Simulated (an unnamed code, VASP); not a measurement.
# One calculation of InSb, two programs

File INCAR:

```
SYSTEM = InSb
ALGO     = Normal         ! electronic algorithm
EDIFF    = 1E-6           ! SCF threshold, eV
ENCUT    = 500            ! plane-wave cutoff, eV
GGA      = PS             ! functional
GGA_COMPAT= .FALSE.      
ISIF     = 2              ! what is computed and relaxed
ISMEAR   = 0              ! smearing method
LASPH    = .TRUE.         ! aspherical terms in the spheres
LCHARG   = .TRUE.         ! write CHGCAR
LELF     = .TRUE.         ! ELF
LREAL    = .FALSE.        ! projectors in reciprocal space
LVHAR    = .TRUE.       
LWAVE    = .FALSE.        ! write WAVECAR
NBANDS   = 16             ! bands
NELM     = 120            ! most SCF steps
PREC     = Accurate       ! precision mode
SIGMA    = 0.15           ! smearing width, eV
```

The input KPOINTS:

```
k-points
0
G
  12 12 12
  0 0 0
```

POSCAR

```
InSb
1.0
    0.0000000000      3.2330727344      3.2330727344
    3.2330727344      0.0000000000      3.2330727344
    3.2330727344      3.2330727344      0.0000000000
In Sb
1 1
Direct
   -0.0079751376      0.0079751376     -0.0079751376
    0.7575204447      0.7424795553      0.7575204447
```

Input for the unnamed code:

```yaml
crystal:
  lattice:
    - [0.0, 3.2330727344, 3.2330727344]
    - [3.2330727344, 0.0, 3.2330727344]
    - [3.2330727344, 3.2330727344, 0.0]
  atoms:
    - { symbol: In, position: [-0.0079751376, 0.0079751376, -0.0079751376] }
    - { symbol: Sb, position: [0.7575204447, 0.7424795553, 0.7575204447] }
basis:
  ecutwfc: 420
kpoints:
  mp_grid: { grid: [12, 12, 12] }
hamiltonian:
  xc: pbesol
  pseudopotentials: { kind: paw, paw: { folder: soft_1 } }
scf:
  occupations: { method: gaussian, width: 0.15 }
output:
  forces: true
  stress: true
  eigenvalues: true
```

Change from the starting cell: mode 6 frozen in at -0.052 Å, equal normal strain along x, y and z -0.0083.

Alike in both runs: task single point; functional PBEsol; k mesh 12 × 12 × 12; occupations gaussian, width 0.15 eV; no spin polarisation.

|  | VASP | unnamed code |
| --- | --- | --- |
| version | VASP 6.6.1 | unnamed code |
| potentials or method | VASP PAW PBE potentials, release 64 (In_d, Sb), cutoff 500 eV | scalar-relativistic, plane waves, PAW |
| valence electrons in the cell | 18 | 28 |

The unnamed code gave:

* pressure (GPa): 1.3
* traceless stress, the component that is largest in VASP (GPa): 1.92
* rms of the force components (eV/Å): 0.402

Estimate VASP's values.

pressure (GPa): 1.3; traceless stress, the component that is largest in VASP (GPa): 1.93; rms of the force components (eV/Å): 0.404.

VASP's potentials were made for PBE, not for PBEsol, and the unnamed code warns of the same on its side. Atom by atom the forces differ by 0.002 eV/Å (rms over components). VASP's potentials hold 18 valence electrons a cell and the unnamed code's 28, so a difference there can come from the potentials and not from the codes.

Neither program's run includes spin-orbit coupling.

Time and hardware:

|  | unnamed code | VASP |
| --- | --- | --- |
| wall time | 15 s | not given |
| run on | 1 thread | 1 core |
| processor | Intel Xeon 6975P-C (Granite Rapids) | Intel Xeon 6975P-C |
| launch command | `dft run input.yaml --threads 1 --pin off --max-ram 2048MiB --backend cpu --events-out ev --progress --plain --runs-dir out` | `mpirun -np 1 vasp_std > vasp.out` |

Each run was timed once on a host shared with other jobs, which can slow it. A run may also have computed things that aren't shown. The unnamed code was a development build.
